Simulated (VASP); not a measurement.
# Sn in VASP: single point with r2SCAN

Aim: the single point of Sn with r2SCAN.

Program: VASP 6.6.1. These are calculated values, not measurements. Logs are shortened: lines on timing, memory, paths and dates and some standing lists are left out, and cuts for length are marked.

### 1 The cell of the first run

The typed cell holds 1 atom: a = 3.280 Å, b = 3.280 Å, c = 3.280 Å, α = 115.42°, β = 115.41°, γ = 98.15°.

### 2 Single point, r2SCAN

File POSCAR:

```
Sn
1.0
   -1.7523499791      1.7526760885      2.1487908580
    1.7523499791     -1.7526760885      2.1487908580
    1.7523499791      1.7526760885     -2.1487908580
Sn
1
Direct
    0.0000000000      0.0000000000      0.0000000000
```

File INCAR.step1:

```
PREC = Accurate
ENCUT = 550
ISMEAR = 0
SIGMA = 0.1
LREAL = False
LASPH = True
NELM = 120
NBANDS = 13
GGA = PE
ALGO = Normal
EDIFF = 1E-5
LWAVE = True
LCHARG = False
GGA_COMPAT = False
```

File INCAR.step2:

```
PREC = Accurate
ENCUT = 550
EDIFF = 1E-6
ISMEAR = 0
SIGMA = 0.1
LREAL = False
LASPH = True
NELM = 120
ALGO = Normal
ISIF = 2
LWAVE = False
LCHARG = False
METAGGA = R2SCAN
LMIXTAU = True
NBANDS = 13
ISTART = 1
GGA_COMPAT = False
```

File KPOINTS:

```
regular mesh
0
Gamma
  16 16 16
```

Potentials or basis: VASP PAW PBE potentials, release 64 (Sn_d).

Run with:

```
> cat potpaw_PBE.64/Sn_d/POTCAR > POTCAR
> cp INCAR.step1 INCAR
> mpirun -np 1 vasp_std > vasp.out
> cp INCAR.step2 INCAR
> mpirun -np 1 vasp_std > vasp.out
```

OUTCAR:

```text
PREC = Accurate
   ENCUT = 550
   EDIFF = 1E-6
   ISMEAR = 0
   LREAL = False
   LASPH = True
   NELM = 120
   ISIF = 2
   METAGGA = R2SCAN
   ISTART = 1

 ion  position               nearest neighbor table
   1  0.000  0.000  0.000-

  LATTYP: Found a body centered orthorhombic cell.
 ALAT       =     3.5046999582
 B/A-ratio  =     1.0001860983
 C/A-ratio  =     1.2262338480

  Lattice vectors:

 A1 = (  -1.7523499791,   1.7526760885,   2.1487908580)
 A2 = (   1.7523499791,  -1.7526760885,   2.1487908580)
 A3 = (   1.7523499791,   1.7526760885,  -2.1487908580)

Analysis of symmetry for initial positions (statically):
=====================================================================
 Subroutine PRICEL returns:
 Original cell was already a primitive cell.

 Routine SETGRP: Setting up the symmetry group for a
 body centered orthorhombic supercell.

 Subroutine GETGRP returns: Found  8 space group operations
 (whereof  8 operations were pure point group operations)
 out of a pool of  8 trial point group operations.

The static configuration has the point symmetry D_2h.

Analysis of symmetry for dynamics (positions and initial velocities):
=====================================================================
 Subroutine PRICEL returns:
 Original cell was already a primitive cell.

 Routine SETGRP: Setting up the symmetry group for a
 body centered orthorhombic supercell.

 Subroutine GETGRP returns: Found  8 space group operations
 (whereof  8 operations were pure point group operations)
 out of a pool of  8 trial point group operations.

The dynamic configuration has the point symmetry D_2h.

 Subroutine INISYM returns: Found  8 space group operations
 (whereof  8 operations are pure point group operations),
 and found     1 'primitive' translations

----------------------------------------------------------------------------------------

                                     Primitive cell

  volume of cell :      26.3983

  direct lattice vectors                    reciprocal lattice vectors
    -1.752349979  1.752676088  2.148790858     0.000000000  0.285278040  0.232689002
     1.752349979 -1.752676088  2.148790858     0.285331130  0.000000000  0.232689002
     1.752349979  1.752676088 -2.148790858     0.285331130  0.285278040  0.000000000

  length of vectors
     3.280229576  3.280229576  3.280229576     0.368140913  0.368182055  0.403481616

  position of ions in fractional coordinates (direct lattice)
     0.000000000  0.000000000  0.000000000

  ion indices of the primitive-cell ions
   primitive index   ion index
                 1           1

----------------------------------------------------------------------------------------

 KPOINTS: regular mesh

Automatic generation of k-mesh.
 Grid dimensions read from file:
 generate k-points for:   16   16   16

 Generating k-lattice:

  Cartesian coordinates                     Fractional coordinates (reciprocal lattice)
     0.000000000  0.017829878  0.014543063     0.062500000 -0.000000000  0.000000000
     0.017833196  0.000000000  0.014543063     0.000000000  0.062500000  0.000000000
     0.017833196  0.017829878  0.000000000     0.000000000 -0.000000000  0.062500000

  Length of vectors
     0.023008807  0.023011378  0.025217601

  Shift w.r.t. Gamma in fractional coordinates (k-lattice)
     0.000000000  0.000000000  0.000000000

 Subroutine IBZKPT returns following result:
 ===========================================

 Found    621 irreducible k-points:

 Following reciprocal coordinates:
            Coordinates               Weight
  0.000000  0.000000  0.000000      1.000000
  0.062500  0.000000  0.000000      4.000000
  0.125000  0.000000  0.000000      4.000000
  0.187500  0.000000 -0.000000      4.000000
  0.250000  0.000000  0.000000      4.000000
  0.312500  0.000000  0.000000      4.000000
[... 16 lines left out ...]
 -0.187500  0.062500  0.000000      8.000000
 -0.125000  0.062500  0.000000      8.000000
 [... further k-points ...]
   k-points           NKPTS =    621   k-points in BZ     NKDIM =    621   number of bands    NBANDS=     13
   number of dos      NEDOS =    301   number of ions     NIONS =      1
   total plane-waves  NPLWV =  21952
   dimension x,y,z NGX =    28 NGY =   28 NGZ =   28
   dimension x,y,z NGXF=    56 NGYF=   56 NGZF=   56
   ions per type =               1
   NGX,Y,Z   is equivalent  to a cutoff of  14.19, 14.19, 14.19 a.u.
   NGXF,Y,Z  is equivalent  to a cutoff of  28.38, 28.38, 28.38 a.u.
 SYSTEM =  unknown system
   PREC   = accura    normal or accurate (medium, high low for compatibility)
   ISTART =      1    job   : 0-new  1-cont  2-samecut
   ICHARG =      0    charge: 1-file 2-atom 10-const
   ISPIN  =      1    spin polarized calculation?
   LNONCOLLINEAR =      F non collinear calculations
   LSORBIT =      F    spin-orbit coupling
   LASPH  =      T    aspherical Exc in radial PAW
   ENCUT  =  550.0 eV  40.42 Ry    6.36 a.u.   6.27  6.27  6.27*2*pi/ulx,y,z
   NELM   =    120;   NELMIN=  2; NELMDL=  0     # of ELM steps
   EDIFF  = 0.1E-05   stopping-criterion for ELM
   LREAL  =      F    real-space projection
   EDIFFG = 0.1E-04   stopping-criterion for IOM
   NSW    =      0    number of steps for IOM
   IBRION =     -1    ionic relax: 0-MD 1-quasi-New 2-CG
   NFREE  =      0    steps in history (QN), initial steepest desc. (CG)
   ISIF   =      2    stress and relaxation
   ISYM   =      2    0-nonsym 1-usesym 2-fastsym
   POTIM  = 0.5000    time-step for ionic-motion
   TEBEG  =    0.0;   TEEND  =   0.0 temperature during run
   PSTRESS=    0.0 pullay stress
   NELECT =      14.0000    total number of electrons
   NUPDOWN=      -1.0000    fix difference up-down
   EMIN   =  10.00;   EMAX   =-10.00  energy-range for DOS
   EFERMI =   0.00;   METHOD = LEGACY
   ISMEAR =     0;   SIGMA  =   0.10  broadening in eV -4-tet -1-fermi 0-gaus
   EFERMI_NEDOS =   21; number of points for ismear=-14 and -15
   IALGO  =     38    algorithm
   IMIX   =      4    mixing-type and parameters
     AMIX     =   0.40;   BMIX     =  1.00
     AMIX_MAG =   1.60;   BMIX_MAG =  1.00
  volume/ion in A,a.u.               =      26.40       178.14
  Fermi-wavevector in a.u.,A,eV,Ry     =   1.325130  2.504133 23.891431  1.755971
  Thomas-Fermi vector in A             =   2.454614
   LORBIT       =      0    0 simple, 1 ext, 2 COOP (PROOUT), +10 PAW based schemes
   METAGGA = R2SCAN    functional components
   LHFCALC =     F    Hartree Fock is set to
   AEXX    =    0.0000 exact exchange contribution
   IVDW    =     0    specifies the selected vdW correction
   LEPSILON=     F    determine dielectric tensor
   LRPA    =     F    only Hartree local field effects (RPA)
 non-spin polarized calculation
 Gauss-broadening in eV      SIGMA  =   0.10
  energy-cutoff  :      550.00
  volume of cell :       26.40
 maximum number of plane-waves:       788
 NGX is ok and might be reduce to    28

 number of electron      14.0000000 magnetization

 Free energy of the ion-electron system (eV)
  ---------------------------------------------------
  ext. energy  EPLUGINS =         0.00000000
  ---------------------------------------------------
  free energy    TOTEN  =       -24.50516657 eV

  energy without entropy =      -24.50296669  energy(sigma->0) =      -24.50406663

 E-fermi :   8.4120     XC(G=0): -11.4302

 val. band max:        8.4048671460   @ k =   0.2500   0.4375   0.1250
 cond. band min:       8.4141550886   @ k =   0.4375  -0.4375   0.1875
 fundamental gap:      0.0092879426
 Fermi energy:         8.4119945960

 k-point     1 :       0.0000    0.0000    0.0000
  band No.  band energies     occupation
      1     -13.8753      2.00000
      2     -13.8752      2.00000
      3     -13.8177      2.00000
      4     -13.7848      2.00000
      5     -13.7060      2.00000
      6      -3.4996      2.00000
      7      16.7162      0.00000
      8      17.0672      0.00000
      9      17.0710      0.00000
     10      19.9886      0.00000
     11      20.9797      0.00000
     12      20.9844      0.00000
     13      21.7717      0.00000

 k-point     2 :       0.0625    0.0000    0.0000
  band No.  band energies     occupation
      1     -13.8724      2.00000
      2     -13.8710      2.00000
      3     -13.8158      2.00000
      4     -13.7845      2.00000
      5     -13.7076      2.00000
      6      -3.4115      2.00000
      7      15.9172      0.00000
      8      16.8006      0.00000
      9      16.8019      0.00000
     10      19.4935      0.00000
     11      21.2644      0.00000
     12      21.5362      0.00000
     13      22.5346      0.00000

 k-point     3 :       0.1250    0.0000    0.0000
  band No.  band energies     occupation
      1     -13.8650      2.00000
      2     -13.8637      2.00000
      3     -13.8058      2.00000
      4     -13.7835      2.00000
      5     -13.7116      2.00000
      6      -3.1467      2.00000
      7      13.9332      0.00000
      8      16.1914      0.00000
      9      16.5624      0.00000
     10      19.2026      0.00000
     11      21.2879      0.00000
     12      21.7819      0.00000
     13      22.2762      0.00000

 k-point     4 :       0.1875    0.0000   -0.0000
  band No.  band energies     occupation
      1     -13.8628      2.00000
      2     -13.8564      2.00000
      3     -13.7820      2.00000
      4     -13.7806      2.00000
      5     -13.7156      2.00000
      6      -2.7045      2.00000
      7      11.7597      0.00000
      8      15.4952      0.00000
      9      16.2693      0.00000
     10      19.0729      0.00000
     11      20.5527      0.00000
     12      21.0658      0.00000
     13      22.9254      0.00000

 k-point     5 :       0.2500    0.0000    0.0000
  band No.  band energies     occupation
      1     -13.8682      2.00000
      2     -13.8504      2.00000
      3     -13.7810      2.00000
      4     -13.7442      2.00000
      5     -13.7156      2.00000
      6      -2.0851      2.00000
      7       9.6393      0.00000
      8      14.8397      0.00000
      9      15.9690      0.00000
     10      18.9923      0.00000
     11      19.8425      0.00000
     12      20.4553      0.00000
     13      23.8136      0.00000
[... 257 lines left out ...]
 k-point    22 :      -0.2500    0.0625    0.0000
  band No.  band energies     occupation
      1     -13.8702      2.00000
      2     -13.8496      2.00000
      3     -13.7756      2.00000
      4     -13.7640      2.00000
      5     -13.7108      2.00000
      6      -2.2788      2.00000
      7      10.5186      0.00000
      8      14.7665      0.00000
      9      15.6038      0.00000
     10      18.8270      0.00000
     11      19.7318      0.00000
     12      21.1560      0.00000
     13      23.2112      0.00000

 k-point    23 :      -0.1875    0.0625    0.0000
  band No.  band energies     occupation
      1     -13.8735      2.00000
      2     -13.8499      2.00000
      3     -13.7956      2.00000
      4     -13.7756      2.00000
      5     -13.7113      2.00000
      6      -2.8277      2.00000
      7      12.6535      0.00000
      8      15.3979      0.00000
      9      16.0231      0.00000
     10      19.0316      0.00000
     11      20.0369      0.00000
     12      21.8607      0.00000
     13      22.2938      0.00000

 k-point    24 :      -0.1250    0.0625    0.0000
  band No.  band energies     occupation
      1     -13.8783      2.00000
      2     -13.8548      2.00000
      3     -13.8138      2.00000
      4     -13.7780      2.00000
      5     -13.7088      2.00000
      6      -3.1992      2.00000
      7      14.7513      0.00000
      8      15.9872      0.00000
      9      16.4289      0.00000
     10      18.9907      0.00000
     11      20.6447      0.00000
     12      21.8210      0.00000
     13      22.4560      0.00000

 [... further k-points ...]
[... 5 lines left out ...]
  --------------------------------------------------------------------------------------
  -------------------------------------------------------------------------------------
  Total        0.2776506      0.2758813      0.2612796     -0.0000000      0.0000000      0.0000000
  in kB       16.8512640     16.7438829     15.8576747     -0.0000000      0.0000000      0.0000000
  external PRESSURE =      16.4842739 kB  Pullay stress =       0.0000000 kB

 VOLUME and BASIS-vectors are now :
 -----------------------------------------------------------------------------
  energy-cutoff  :      550.00
  volume of cell :       26.40
      direct lattice vectors                 reciprocal lattice vectors
    -1.752349979  1.752676088  2.148790858     0.000000000  0.285278040  0.232689002
     1.752349979 -1.752676088  2.148790858     0.285331130  0.000000000  0.232689002
     1.752349979  1.752676088 -2.148790858     0.285331130  0.285278040  0.000000000

 POSITION                                       TOTAL-FORCE (eV/Angst)
 -----------------------------------------------------------------------------------
      0.00000      0.00000      0.00000        -0.000000      0.000000      0.000000
 -----------------------------------------------------------------------------------
    total drift:                               -0.000000      0.000000      0.000000

  FREE ENERGIE OF THE ION-ELECTRON SYSTEM (eV)
  ---------------------------------------------------
  free  energy   TOTEN  =       -24.5051665724 eV

  energy  without entropy=      -24.5029666883  energy(sigma->0) =      -24.50406663
```

It took 31 min on 1 thread of Oxide Virtual Turin-like, shared host; peak memory 0.3 GiB.

Results:

```yaml
Free_energy: -24.5052 eV
Pressure: 1.6 GPa
Band_gap_on_the_k_mesh: zero (bands 7 and 8 overlap by 10.74 eV)
```

Levels at points of the mesh, in eV from the Fermi level:
```tsv
k point	band 3	band 4	band 5	band 6	band 7	band 8	band 9	band 10	band 11	band 12
(0.00, 0.00, 0.00)	-22.23	-22.20	-22.12	-11.91	8.30	8.66	8.66	11.58	12.57	12.57
(0.50, 0.00, 0.00)	-22.20	-22.10	-22.05	-7.03	-5.02	5.11	6.92	10.00	10.14	11.98
(0.00, 0.50, 0.00)	-22.20	-22.10	-22.05	-7.03	-5.02	5.10	6.91	10.00	10.14	11.98
(0.50, 0.50, 0.00)	-22.10	-22.09	-22.02	-5.67	-4.43	2.54	3.61	6.80	7.00	20.01
(0.50, 0.50, 0.50)	-22.09	-22.04	-22.04	-3.34	-2.96	0.94	0.95	4.71	5.14	20.01
```

Caveat: the PAW data sets were made with another functional, which shifts forces and pressure a little; spin-orbit coupling is left out, which moves the levels of the heavy elements.
